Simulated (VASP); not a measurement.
# Rh (P2_1/m) in VASP: single point with PBEsol

Aim: the single point of Rh with PBEsol.

All numbers are computed with VASP 6.6.1; they aren't measurements. Logs are shortened: lines on timing, memory, paths and dates and some standing lists are left out, and cuts for length are marked.

## 1. The cell of the first run

It takes space group P2_1/m (No. 11, monoclinic). The conventional cell has a = 2.731 Å, b = 4.428 Å, c = 2.731 Å, α = 90.00°, β = 120.00°, γ = 90.00°. Rh (site symmetry m) has 12 Rh at 2.51 to 2.92 Å within 3.3 Å.

## 2. Single point, PBEsol (atom 1 (Rh) moved by (-0.300, +0.300) A along x and y)

File INCAR:

```
SYSTEM = Rh
ALGO     = Fast           ! electronic algorithm
EDIFF    = 1E-7           ! SCF threshold, eV
ENCUT    = 520            ! plane-wave cutoff, eV
GGA      = PS             ! functional
ISIF     = 2              ! what is computed and relaxed
ISMEAR   = 0              ! smearing method
LASPH    = .TRUE.         ! aspherical terms in the spheres
LCHARG   = .TRUE.         ! write CHGCAR
LELF     = .TRUE.         ! ELF
LREAL    = .FALSE.        ! projectors in reciprocal space
LVHAR    = .TRUE.       
LWAVE    = .FALSE.        ! write WAVECAR
NBANDS   = 22             ! bands
NELM     = 80             ! most SCF steps
PREC     = Accurate       ! precision mode
SIGMA    = 0.15           ! smearing width, eV
```

File KPOINTS:

```
k-points
0
G
  18 18 12
  0 0 0
```

File POSCAR:

```
Rh
1.0
    2.7309790422      0.0000000000      0.0000000000
   -1.3654895211      2.3650972278      0.0000000000
    0.0000000000      0.0000000000      4.4284890000
Rh
2
Direct
    0.6202382916      0.4601780129      0.7500000000
    0.3333333333      0.6666666667      0.2500000000
```

Potentials or basis: VASP PAW PBE potentials, release 64 (Rh_pv).

On the command line:

```sh
$ cat potpaw_PBE.64/Rh_pv/POTCAR > POTCAR
$ mpirun -np 1 vasp_std > vasp.out
```

OUTCAR:

```text
SYSTEM = Rh
   EDIFF = 1E-7
   ENCUT = 520
   GGA = PS
   ISIF = 2
   ISMEAR = 0
   LASPH = .TRUE.
   LREAL = .FALSE.
   NELM = 80
   PREC = Accurate

 ion  position               nearest neighbor table
   1  0.620  0.460  0.750-   2 2.51   2 2.51   2 2.81   2 2.81   2 2.92   2 2.92
   2  0.333  0.667  0.250-   1 2.51   1 2.51   1 2.81   1 2.81   1 2.92   1 2.92

  LATTYP: Found a hexagonal cell.
 ALAT       =     2.7309790422
 C/A-ratio  =     1.6215756077

  Lattice vectors:

 A1 = (   2.7309790422,   0.0000000000,   0.0000000000)
 A2 = (  -1.3654895211,   2.3650972278,   0.0000000000)
 A3 = (   0.0000000000,   0.0000000000,   4.4284890000)

Analysis of symmetry for initial positions (statically):
=====================================================================
 Subroutine PRICEL returns:
 Original cell was already a primitive cell.

 Routine SETGRP: Setting up the symmetry group for a
 hexagonal supercell.

 Subroutine GETGRP returns: Found  4 space group operations
 (whereof  1 operations were pure point group operations)
 out of a pool of 24 trial point group operations.

The static configuration has the point symmetry C_1 .
 The point group associated with its full space group is C_2h.

Analysis of symmetry for dynamics (positions and initial velocities):
=====================================================================
 Subroutine PRICEL returns:
 Original cell was already a primitive cell.

 Routine SETGRP: Setting up the symmetry group for a
 hexagonal supercell.

 Subroutine GETGRP returns: Found  4 space group operations
 (whereof  1 operations were pure point group operations)
 out of a pool of 24 trial point group operations.

The dynamic configuration has the point symmetry C_1 .
 The point group associated with its full space group is C_2h.

 Subroutine INISYM returns: Found  4 space group operations
 (whereof  1 operations are pure point group operations),
 and found     1 'primitive' translations

----------------------------------------------------------------------------------------

                                     Primitive cell

  volume of cell :      28.6037

  direct lattice vectors                    reciprocal lattice vectors
     2.730979042  0.000000000  0.000000000     0.366169049  0.211407799  0.000000000
    -1.365489521  2.365097228  0.000000000     0.000000000  0.422815599  0.000000000
     0.000000000  0.000000000  4.428489000     0.000000000  0.000000000  0.225810655

  length of vectors
[... 80 lines left out ...]
   ENCUT  =  520.0 eV  38.22 Ry    6.18 a.u.   5.08  5.08  8.23*2*pi/ulx,y,z
   NELM   =     80;   NELMIN=  2; NELMDL= -5     # of ELM steps
   EDIFF  = 0.1E-06   stopping-criterion for ELM
   LREAL  =      F    real-space projection
   EDIFFG = 0.1E-05   stopping-criterion for IOM
   NSW    =      0    number of steps for IOM
   IBRION =     -1    ionic relax: 0-MD 1-quasi-New 2-CG
   NFREE  =      0    steps in history (QN), initial steepest desc. (CG)
   ISIF   =      2    stress and relaxation
   ISYM   =      2    0-nonsym 1-usesym 2-fastsym
   POTIM  = 0.5000    time-step for ionic-motion
   TEBEG  =    0.0;   TEEND  =   0.0 temperature during run
   PSTRESS=    0.0 pullay stress
   NELECT =      30.0000    total number of electrons
   NUPDOWN=      -1.0000    fix difference up-down
   EMIN   =  10.00;   EMAX   =-10.00  energy-range for DOS
   EFERMI =   0.00;   METHOD = LEGACY
   ISMEAR =     0;   SIGMA  =   0.15  broadening in eV -4-tet -1-fermi 0-gaus
   EFERMI_NEDOS =   21; number of points for ismear=-14 and -15
   IALGO  =     68    algorithm
   IMIX   =      4    mixing-type and parameters
     AMIX     =   0.40;   BMIX     =  1.00
     AMIX_MAG =   1.60;   BMIX_MAG =  1.00
  volume/ion in A,a.u.               =      14.30        96.51
  Fermi-wavevector in a.u.,A,eV,Ry     =   1.663314  3.143208 37.642066  2.766614
  Thomas-Fermi vector in A             =   2.750053
   LORBIT       =      0    0 simple, 1 ext, 2 COOP (PROOUT), +10 PAW based schemes
   GGA     = PS    functional components
   LHFCALC =     F    Hartree Fock is set to
   AEXX    =    0.0000 exact exchange contribution
   IVDW    =     0    specifies the selected vdW correction
   LEPSILON=     F    determine dielectric tensor
   LRPA    =     F    only Hartree local field effects (RPA)
 non-spin polarized calculation
 RMM-DIIS sequential band-by-band and
 Gauss-broadening in eV      SIGMA  =   0.15
  energy-cutoff  :      520.00
  volume of cell :       28.60
 maximum number of plane-waves:       785
   NGX = 11   NGY = 11   NGZ = 17

 number of electron      30.0000008 magnetization

 Free energy of the ion-electron system (eV)
  ---------------------------------------------------
  ext. energy  EPLUGINS =         0.00000000
  ---------------------------------------------------
  free energy    TOTEN  =       -15.83840307 eV

  energy without entropy =      -15.79380910  energy(sigma->0) =      -15.81610609

 E-fermi :  11.0861     XC(G=0): -13.9479

 val. band max:       11.0857406777   @ k =   0.1111   0.2778  -0.1667
 cond. band min:      11.0871506162   @ k =   0.3889  -0.1111  -0.3333
 fundamental gap:      0.0014099385
 Fermi energy:        11.0861431840

 k-point     1 :       0.0000    0.0000    0.0000
  band No.  band energies     occupation
      1     -35.9699      2.00000
      2     -35.3358      2.00000
      3     -35.1977      2.00000
      4     -35.1589      2.00000
      5     -35.1500      2.00000
      6     -35.1456      2.00000
[... 589 lines left out ...]
     21      24.9596      0.00000
     22      26.7626      0.00000

 [... further k-points ...]

------------------------ aborting loop because EDIFF is reached ----------------------------------------

  FORCE on cell =-STRESS in cart. coord.  units (eV):
  Direction    XX          YY          ZZ          XY          YZ          ZX
  --------------------------------------------------------------------------------------
  -------------------------------------------------------------------------------------
  Total       -1.8373162     -2.3334414     -0.2131268     -0.6620660      0.0000000      0.0000000
  in kB     -102.9133099   -130.7026968    -11.9378371    -37.0841994      0.0000000      0.0000000
  external PRESSURE =     -81.8512813 kB  Pullay stress =       0.0000000 kB

 VOLUME and BASIS-vectors are now :
 -----------------------------------------------------------------------------
  energy-cutoff  :      520.00
  volume of cell :       28.60
      direct lattice vectors                 reciprocal lattice vectors
     2.730979042  0.000000000  0.000000000     0.366169049  0.211407799  0.000000000
    -1.365489521  2.365097228  0.000000000     0.000000000  0.422815599  0.000000000
     0.000000000  0.000000000  4.428489000     0.000000000  0.000000000  0.225810655

 POSITION                                       TOTAL-FORCE (eV/Angst)
 -----------------------------------------------------------------------------------
      1.06549      1.08837      3.32137         1.056076     -0.730813      0.000000
     -0.00000      1.57673      1.10712        -1.056076      0.730813      0.000000
 -----------------------------------------------------------------------------------
    total drift:                                0.000004      0.000002     -0.000000

  FREE ENERGIE OF THE ION-ELECTRON SYSTEM (eV)
  ---------------------------------------------------
  free  energy   TOTEN  =       -15.8384030720 eV

  energy  without entropy=      -15.7938090995  energy(sigma->0) =      -15.81610609
```

Wall time 6.5 min (1 thread of AMD EPYC 9R45 (Zen 5), shared host); peak memory 0.57 GiB.

Results:

- Free energy: -15.8384 eV
- Pressure: -8.2 GPa
- Largest force: 1.284 eV/Å
- Band gap on the k mesh: zero (bands 15 and 16 overlap by 2.63 eV)

Forces in eV/Å, atoms in the order of the input:
```
Rh   1.056 -0.731  0.000
Rh  -1.056  0.731  0.000
```

Stress tensor (GPa, compression positive):
```
-10.29  -3.71   0.00
 -3.71 -13.07   0.00
  0.00   0.00  -1.19
```

Caveat: the cell differs from its parent crystal (atom 1 (Rh) moved by (-0.300, +0.300) A along x and y); the stress differs along the axes, from -13 to -1 GPa; the PAW data sets were made with another functional, which shifts forces and pressure a little.
